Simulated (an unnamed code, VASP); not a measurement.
**SiO2: VASP beside the unnamed code**

```
Si O
1.0
     3.87195    0.00000    0.00000
     0.00000    3.87195    0.00000
     0.00000    0.00000    2.86873
Si O
2 4
Direct
  0.50000 0.50000 0.50000
  0.00000 0.00000 0.00000
  0.69443 0.69443 0.00000
  0.19443 0.80557 0.50000
  0.30557 0.30557 0.00000
  0.80557 0.19443 0.50000
```

Alike in both runs: task single point; functional LDA; k mesh 6 × 6 × 10; occupations gaussian, width 0.05 eV; no spin polarisation.

|  | VASP | unnamed code |
| --- | --- | --- |
| version | VASP 6.6.1 | unnamed code |
| potentials or method | VASP PAW LDA potentials, release 64 (Si, O), cutoff 520 eV | scalar-relativistic, plane waves, PAW |
| valence electrons in the cell | 32 | 32 |

|  | VASP | unnamed code | unnamed code less VASP |
| --- | --- | --- | --- |
| gap on the k mesh at the Fermi level (eV) | 5.01 | 5.06 | +0.051 |
| least direct gap on the mesh (eV) | 5.01 | 5.06 | +0.051 |
| pressure (GPa) | 24.8 | 23.5 | -1.25 |
| traceless stress, the component that is largest in VASP (GPa) | -43.59 | -43.48 | +0.117 |
| rms of the force components (eV/Å) | 0.301 | 0.317 | +0.0153 |

LDA's correlation is that of Perdew and Zunger in VASP and of Perdew and Wang (1992) in the unnamed code. Atom by atom the forces differ by 0.015 eV/Å (rms over components).

How long it took:

- unnamed code: 5.7 s of wall time on 2 threads of an Arm Neoverse N1, started by `dft run input.yaml --threads 2 --pin off --max-ram 4096MiB --backend cpu --events-out ev --progress --plain --runs-dir out`.

Each time is that of a single run on a host shared with other jobs, which can slow it. A run may also have computed things that aren't shown. The unnamed code was a development build.
